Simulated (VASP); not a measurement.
# Os in VASP: further runs

Runs on Os. Level: PBEsol. Tasks: single point.

Everything below comes from runs of VASP 6.6.1. Logs are shortened: lines on timing, memory, paths and dates and some standing lists are left out, and cuts for length are marked.

## (1) The cell of the first run

The structure is tetragonal, space group I4/mmm (No. 139). The conventional cell has a = 2.806 Å, b = 2.806 Å, c = 3.890 Å, α = 90.00°, β = 90.00°, γ = 90.00°. Within 3.7 Å of Os (site symmetry 4/mmm) lie 12 Os at 2.78 to 2.81 Å.

## (2) Single point, PBEsol (equal xx and yy strain of +2 %)

Contents of INCAR:

```
PREC = Accurate ; ENCUT = 520
EDIFF = 1E-6 ; ISMEAR = -1
SIGMA = 0.03 ; LREAL = False
LASPH = True ; NELM = 80
ALGO = Normal ; ISIF = 2
LWAVE = False ; LCHARG = True
GGA = PS ; LELF = True
LVHAR = True ; NBANDS = 10
```

Contents of KPOINTS:

```
Automatic mesh
0
Gamma
  14 14 14
```

Contents of POSCAR:

```
Os
1.0
    0.0000000000      1.9839000000      1.9450000000
    1.9839000000      0.0000000000      1.9450000000
    1.9839000000      1.9839000000      0.0000000000
Os
1
Direct
    0.0000000000      0.0000000000      0.0000000000
```

Potentials or basis: VASP PAW PBE potentials, release 64 (Os).

The run is started by

```console
cat potpaw_PBE.64/Os/POTCAR > POTCAR
mpirun -np 1 vasp_std > vasp.out
```

OUTCAR:

```text
PREC = Accurate
   ENCUT = 520
   EDIFF = 1E-6
   ISMEAR = -1
   LREAL = False
   LASPH = True
   NELM = 80
   ISIF = 2
   GGA = PS

 ion  position               nearest neighbor table
   1  0.000  0.000  0.000-

  LATTYP: Found a body centered tetragonal cell.
 ALAT       =     2.8056582864
 C/A-ratio  =     1.3864838847

  Lattice vectors:

 A1 = (   0.0000000000,  -1.9839000000,  -1.9450000000)
 A2 = (   0.0000000000,   1.9839000000,  -1.9450000000)
 A3 = (   1.9839000000,   0.0000000000,   1.9450000000)

Analysis of symmetry for initial positions (statically):
=====================================================================
 Subroutine PRICEL returns:
 Original cell was already a primitive cell.

 Routine SETGRP: Setting up the symmetry group for a
 body centered tetragonal supercell.

 Subroutine GETGRP returns: Found 16 space group operations
 (whereof 16 operations were pure point group operations)
 out of a pool of 16 trial point group operations.

The static configuration has the point symmetry D_4h.

Analysis of symmetry for dynamics (positions and initial velocities):
=====================================================================
 Subroutine PRICEL returns:
 Original cell was already a primitive cell.

 Routine SETGRP: Setting up the symmetry group for a
 body centered tetragonal supercell.

 Subroutine GETGRP returns: Found 16 space group operations
 (whereof 16 operations were pure point group operations)
 out of a pool of 16 trial point group operations.

The dynamic configuration has the point symmetry D_4h.

 Subroutine INISYM returns: Found 16 space group operations
 (whereof 16 operations are pure point group operations),
 and found     1 'primitive' translations

----------------------------------------------------------------------------------------

                                     Primitive cell

  volume of cell :      15.3105

  direct lattice vectors                    reciprocal lattice vectors
     0.000000000  1.983900000  1.945000000    -0.252028832  0.252028832  0.257069409
     1.983900000  0.000000000  1.945000000     0.252028832 -0.252028832  0.257069409
     1.983900000  1.983900000  0.000000000     0.252028832  0.252028832 -0.257069409

  length of vectors
     2.778288000  2.778288000  2.805658286     0.439456193  0.439456193  0.439456193

  position of ions in fractional coordinates (direct lattice)
     0.000000000  0.000000000  0.000000000

  ion indices of the primitive-cell ions
   primitive index   ion index
                 1           1

----------------------------------------------------------------------------------------

 KPOINTS: Automatic mesh

Automatic generation of k-mesh.
 Grid dimensions read from file:
 generate k-points for:   14   14   14

 Generating k-lattice:

  Cartesian coordinates                     Fractional coordinates (reciprocal lattice)
    -0.018002059  0.018002059  0.018362101     0.071428571 -0.000000000  0.000000000
     0.018002059 -0.018002059  0.018362101    -0.000000000  0.071428571  0.000000000
     0.018002059  0.018002059 -0.018362101     0.000000000  0.000000000  0.071428571

  Length of vectors
     0.031389728  0.031389728  0.031389728

  Shift w.r.t. Gamma in fractional coordinates (k-lattice)
     0.000000000  0.000000000  0.000000000

 Subroutine IBZKPT returns following result:
 ===========================================

 Found    244 irreducible k-points:

 Following reciprocal coordinates:
            Coordinates               Weight
  0.000000  0.000000  0.000000      1.000000
  0.071429 -0.000000  0.000000      8.000000
  0.142857  0.000000  0.000000      8.000000
  0.214286 -0.000000  0.000000      8.000000
  0.285714 -0.000000  0.000000      8.000000
  0.357143  0.000000  0.000000      8.000000
[... 16 lines left out ...]
  0.214286  0.142857  0.000000      8.000000
  0.285714  0.142857  0.000000      8.000000
 [... further k-points ...]
   k-points           NKPTS =    244   k-points in BZ     NKDIM =    244   number of bands    NBANDS=     10
   number of dos      NEDOS =    301   number of ions     NIONS =      1
   total plane-waves  NPLWV =  13824
   dimension x,y,z NGX =    24 NGY =   24 NGZ =   24
   dimension x,y,z NGXF=    48 NGYF=   48 NGZF=   48
   ions per type =               1
   NGX,Y,Z   is equivalent  to a cutoff of  14.36, 14.36, 14.22 a.u.
   NGXF,Y,Z  is equivalent  to a cutoff of  28.72, 28.72, 28.44 a.u.
 SYSTEM =  unknown system
   PREC   = accura    normal or accurate (medium, high low for compatibility)
   ISTART =      0    job   : 0-new  1-cont  2-samecut
   ICHARG =      2    charge: 1-file 2-atom 10-const
   ISPIN  =      1    spin polarized calculation?
   LNONCOLLINEAR =      F non collinear calculations
   LSORBIT =      F    spin-orbit coupling
   LASPH  =      T    aspherical Exc in radial PAW
   ENCUT  =  520.0 eV  38.22 Ry    6.18 a.u.   5.17  5.17  5.22*2*pi/ulx,y,z
   NELM   =     80;   NELMIN=  2; NELMDL= -5     # of ELM steps
   EDIFF  = 0.1E-05   stopping-criterion for ELM
   LREAL  =      F    real-space projection
   EDIFFG = 0.1E-04   stopping-criterion for IOM
   NSW    =      0    number of steps for IOM
   IBRION =     -1    ionic relax: 0-MD 1-quasi-New 2-CG
   NFREE  =      0    steps in history (QN), initial steepest desc. (CG)
   ISIF   =      2    stress and relaxation
   ISYM   =      2    0-nonsym 1-usesym 2-fastsym
   POTIM  = 0.5000    time-step for ionic-motion
   TEBEG  =    0.0;   TEEND  =   0.0 temperature during run
   PSTRESS=    0.0 pullay stress
   NELECT =       8.0000    total number of electrons
   NUPDOWN=      -1.0000    fix difference up-down
   EMIN   =  10.00;   EMAX   =-10.00  energy-range for DOS
   EFERMI =   0.00;   METHOD = LEGACY
   ISMEAR =    -1;   SIGMA  =   0.03  broadening in eV -4-tet -1-fermi 0-gaus
   EFERMI_NEDOS =   21; number of points for ismear=-14 and -15
   IALGO  =     38    algorithm
   IMIX   =      4    mixing-type and parameters
     AMIX     =   0.40;   BMIX     =  1.00
     AMIX_MAG =   1.60;   BMIX_MAG =  1.00
  volume/ion in A,a.u.               =      15.31       103.32
  Fermi-wavevector in a.u.,A,eV,Ry     =   1.318586  2.491766 23.656026  1.738669
  Thomas-Fermi vector in A             =   2.448545
   LORBIT       =      0    0 simple, 1 ext, 2 COOP (PROOUT), +10 PAW based schemes
   GGA     = PS    functional components
   LHFCALC =     F    Hartree Fock is set to
   AEXX    =    0.0000 exact exchange contribution
   IVDW    =     0    specifies the selected vdW correction
   LEPSILON=     F    determine dielectric tensor
   LRPA    =     F    only Hartree local field effects (RPA)
 non-spin polarized calculation
  energy-cutoff  :      520.00
  volume of cell :       15.31
 maximum number of plane-waves:       431
 NGX is ok and might be reduce to    24

 number of electron       8.0000000 magnetization

 Free energy of the ion-electron system (eV)
  ---------------------------------------------------
  ext. energy  EPLUGINS =         0.00000000
  ---------------------------------------------------
  free energy    TOTEN  =       -11.94452026 eV

  energy without entropy =      -11.94013519  energy(sigma->0) =      -11.94232773

 E-fermi :   7.8374     XC(G=0): -13.6423

 val. band max:        7.8307852603   @ k =   0.0714   0.0714   0.0000
 cond. band min:       7.8435637751   @ k =   0.2857  -0.0000   0.0714
 fundamental gap:      0.0127785147
 Fermi energy:         7.8373548071

 k-point     1 :       0.0000    0.0000    0.0000
  band No.  band energies     occupation
      1      -2.1935      2.00000
      2       5.1566      2.00000
      3       5.1566      2.00000
      4       5.4081      2.00000
      5       7.7363      1.93349
      6       8.0540      0.00146
      7      22.1915      0.00000
      8      27.2535      0.00000
      9      27.2535      0.00000
     10      27.8563      0.00000

 k-point     2 :       0.0714   -0.0000    0.0000
  band No.  band energies     occupation
      1      -1.9773      2.00000
      2       5.0808      2.00000
      3       5.2515      2.00000
      4       5.4554      2.00000
      5       7.6803      1.98942
      6       7.9827      0.01564
      7      22.5798      0.00000
      8      26.3316      0.00000
      9      27.6212      0.00000
     10      28.0459      0.00000

 k-point     3 :       0.1429    0.0000    0.0000
  band No.  band energies     occupation
      1      -1.3649      2.00000
      2       4.8193      2.00000
      3       5.4654      2.00000
      4       5.6549      2.00000
      5       7.6069      1.99908
      6       7.8554      0.70761
      7      23.5469      0.00000
      8      24.5341      0.00000
      9      28.6723      0.00000
     10      29.0821      0.00000

 k-point     4 :       0.2143   -0.0000    0.0000
  band No.  band energies     occupation
      1      -0.4899      2.00000
      2       4.6001      2.00000
      3       5.5796      2.00000
      4       5.8038      2.00000
      5       7.7809      1.73562
      6       7.9257      0.09981
      7      22.5585      0.00000
      8      24.6804      0.00000
      9      30.2422      0.00000
     10      30.6427      0.00000

 k-point     5 :       0.2857   -0.0000    0.0000
  band No.  band energies     occupation
      1       0.3508      2.00000
      2       4.7898      2.00000
      3       5.4541      2.00000
      4       5.7120      2.00000
      5       8.3577      0.00000
      6       8.3906      0.00000
      7      20.7109      0.00000
      8      24.2977      0.00000
      9      31.2791      0.00000
     10      31.4204      0.00000

 k-point     6 :       0.3571    0.0000    0.0000
  band No.  band energies     occupation
      1       0.8121      2.00000
      2       5.2272      2.00000
      3       5.4893      2.00000
      4       5.6917      2.00000
      5       9.0782      0.00000
      6       9.1362      0.00000
      7      18.6739      0.00000
      8      22.9313      0.00000
      9      29.3445      0.00000
     10      29.5872      0.00000

 k-point     7 :       0.4286   -0.0000    0.0000
  band No.  band energies     occupation
      1       0.9308      2.00000
      2       5.0460      2.00000
      3       5.3114      2.00000
      4       6.9827      2.00000
      5       9.6776      0.00000
      6       9.8044      0.00000
      7      16.6875      0.00000
      8      21.9834      0.00000
      9      27.7467      0.00000
     10      28.0642      0.00000

 k-point     8 :       0.5000   -0.0000    0.0000
  band No.  band energies     occupation
      1       0.9409      2.00000
      2       4.9792      2.00000
      3       5.2440      2.00000
      4       7.6779      1.99021
      5       9.9167      0.00000
      6      10.0718      0.00000
      7      15.7527      0.00000
      8      21.6775      0.00000
      9      27.1629      0.00000
     10      27.5097      0.00000

 k-point     9 :       0.0714    0.0714    0.0000
  band No.  band energies     occupation
      1      -1.8971      2.00000
      2       5.1608      2.00000
      3       5.3224      2.00000
      4       5.3224      2.00000
      5       7.7866      1.68855
      6       7.8308      1.10906
      7      22.7306      0.00000
      8      26.8234      0.00000
      9      27.4020      0.00000
     10      27.4020      0.00000
[... 118 lines left out ...]
 k-point    19 :      -0.2143    0.0714    0.0000
  band No.  band energies     occupation
      1      -0.0173      2.00000
      2       4.4338      2.00000
      3       5.7269      2.00000
      4       5.7629      2.00000
      5       7.4018      2.00000
      6       8.6152      0.00000
      7      22.2319      0.00000
      8      25.0100      0.00000
      9      29.3936      0.00000
     10      30.1474      0.00000

 k-point    20 :      -0.1429    0.0714    0.0000
  band No.  band energies     occupation
      1      -0.9240      2.00000
      2       4.5673      2.00000
      3       5.6500      2.00000
      4       5.8220      2.00000
      5       7.2100      2.00000
      6       8.1991      0.00001
      7      23.9060      0.00000
      8      24.3609      0.00000
      9      28.5067      0.00000
     10      30.0525      0.00000

 k-point    21 :      -0.0714    0.0714    0.0000
  band No.  band energies     occupation
      1      -1.6339      2.00000
      2       4.8470      2.00000
      3       5.3888      2.00000
      4       5.6715      2.00000
      5       7.4240      2.00000
      6       8.0653      0.00100
      7      23.1769      0.00000
      8      25.4368      0.00000
      9      28.0290      0.00000
     10      28.5311      0.00000

 k-point    22 :       0.1429    0.1429    0.0000
  band No.  band energies     occupation
      1      -1.0527      2.00000
      2       4.5259      2.00000
      3       5.8150      2.00000
      4       5.8150      2.00000
      5       7.0897      2.00000
      6       8.1023      0.00029
      7      24.2174      0.00000
      8      25.7764      0.00000
      9      27.5788      0.00000
     10      27.5788      0.00000

 k-point    23 :       0.2143    0.1429    0.0000
  band No.  band energies     occupation
      1      -0.3624      2.00000
      2       4.1459      2.00000
      3       6.0215      2.00000
      4       6.1147      2.00000
      5       6.9152      2.00000
      6       8.3268      0.00000
      7      24.5531      0.00000
      8      25.3026      0.00000
      9      27.6580      0.00000
     10      28.2831      0.00000

 k-point    24 :       0.2857    0.1429    0.0000
  band No.  band energies     occupation
      1       0.5105      2.00000
      2       3.9039      2.00000
      3       5.6670      2.00000
      4       6.2084      2.00000
      5       7.6019      1.99922
      6       8.7862      0.00000
      7      22.6963      0.00000
      8      25.7871      0.00000
      9      27.5917      0.00000
     10      28.7581      0.00000

 [... further k-points ...]
[... 5 lines left out ...]
  --------------------------------------------------------------------------------------
  -------------------------------------------------------------------------------------
  Total       -3.1911252     -3.1911252     -2.7401133      0.0000000      0.0000000     -0.0000000
  in kB     -333.9375577   -333.9375577   -286.7411001      0.0000000      0.0000000     -0.0000000
  external PRESSURE =    -318.2054052 kB  Pullay stress =       0.0000000 kB

 VOLUME and BASIS-vectors are now :
 -----------------------------------------------------------------------------
  energy-cutoff  :      520.00
  volume of cell :       15.31
      direct lattice vectors                 reciprocal lattice vectors
     0.000000000  1.983900000  1.945000000    -0.252028832  0.252028832  0.257069409
     1.983900000  0.000000000  1.945000000     0.252028832 -0.252028832  0.257069409
     1.983900000  1.983900000  0.000000000     0.252028832  0.252028832 -0.257069409

 POSITION                                       TOTAL-FORCE (eV/Angst)
 -----------------------------------------------------------------------------------
      0.00000      0.00000      0.00000        -0.000000      0.000000     -0.000000
 -----------------------------------------------------------------------------------
    total drift:                               -0.000000      0.000000     -0.000000

  FREE ENERGIE OF THE ION-ELECTRON SYSTEM (eV)
  ---------------------------------------------------
  free  energy   TOTEN  =       -11.9445202637 eV

  energy  without entropy=      -11.9401351903  energy(sigma->0) =      -11.94232773
```

Run time: 15 s. Hardware: 1 thread of Intel Xeon 8481C, shared host; peak memory 0.17 GiB.

Results:

```
Free energy            : -11.9445 eV
Pressure               : -31.8 GPa
Band gap on the k mesh : zero (bands 4 and 5 overlap by 3.69 eV)
```

Levels at points of the mesh, in eV from the Fermi level:
| k point | band 1 | band 2 | band 3 | band 4 | band 5 | band 6 | band 7 | band 8 |
| --- | --- | --- | --- | --- | --- | --- | --- | --- |
| (0.00, 0.00, 0.00) | -10.03 | -2.68 | -2.68 | -2.43 | -0.10 | 0.22 | 14.35 | 19.42 |
| (0.50, 0.00, 0.00) | -6.90 | -2.86 | -2.59 | -0.16 | 2.08 | 2.23 | 7.92 | 13.84 |
| (0.50, 0.50, 0.00) | -6.67 | -6.04 | 2.11 | 2.47 | 2.76 | 2.76 | 11.19 | 11.49 |
| (0.50, 0.00, 0.50) | -6.70 | -6.01 | 2.07 | 2.11 | 2.62 | 2.86 | 10.70 | 11.73 |

Caveat: the cell differs from its parent crystal (equal xx and yy strain of +2 %); the cell stands under tension; the PAW data sets were made with another functional, which shifts forces and pressure a little; spin-orbit coupling is left out, which moves the levels of the heavy elements.

[end of part 1 of 2]
